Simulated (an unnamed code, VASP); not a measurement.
**Si in VASP and in the unnamed code**

```
Si
1.0
    -3.33335    3.33335    3.02668
     3.33335   -3.33335    3.02668
     3.33335    3.33335   -3.02668
Si
8
Direct
  0.20479 0.20479 0.20479
  0.50000 0.00000 0.29521
  0.29521 0.50000 0.00000
  0.00000 0.29521 0.50000
  0.79521 0.79521 0.79521
  0.50000 0.00000 0.70479
  0.70479 0.50000 0.00000
  0.00000 0.70479 0.50000
```

Alike in both runs: task single point; functional PBEsol; k mesh 10 × 10 × 10; occupations gaussian, width 0.15 eV; no spin polarisation.

|  | VASP | unnamed code |
| --- | --- | --- |
| version | VASP 6.6.1 | unnamed code |
| potentials or method | VASP PAW PBE potentials, release 64 (Si) | scalar-relativistic, plane waves, PAW |
| plane-wave cutoff (eV) | 520 | 420 |
| valence electrons in the cell | 32 | 32 |

The unnamed code gave:

```
gap on the k mesh at the Fermi level (eV)                     : none
pressure (GPa)                                                : 8.1
traceless stress, the component that is largest in VASP (GPa) : 9.26
rms of the force components (eV/Å)                            : 0.551
```

Problem. What did VASP give for the same quantities?

Solution. gap on the k mesh at the Fermi level (eV): none; pressure (GPa): 8.2; traceless stress, the component that is largest in VASP (GPa): 9.25; rms of the force components (eV/Å): 0.557.

VASP's potentials were made for PBE, not for PBEsol, and the unnamed code warns of the same on its side. Atom by atom the forces differ by 0.008 eV/Å (rms over components). A gap of «none» marks a metal or a gap that the smearing closes. The functional is the same, so the differences come from potentials, cutoffs and numerics.

Run times:

|  | VASP | unnamed code |
| --- | --- | --- |
| wall time | not given | 2.5 s |
| run on | 1 core | 4 threads |
| processor | Intel Xeon 6975P-C (Granite Rapids) | AMD EPYC 9R45 (Zen 5) |
| launch command | `mpirun -np 1 vasp_std > vasp.out` | `dft run input.yaml --threads 4 --pin off --max-ram 8192MiB --backend cpu --events-out ev --progress --plain --runs-dir out` |

Each run was timed once on a shared host, so it is rough. A time includes anything else that the run computed. The unnamed code was a development build. These times show the scale of the cost.
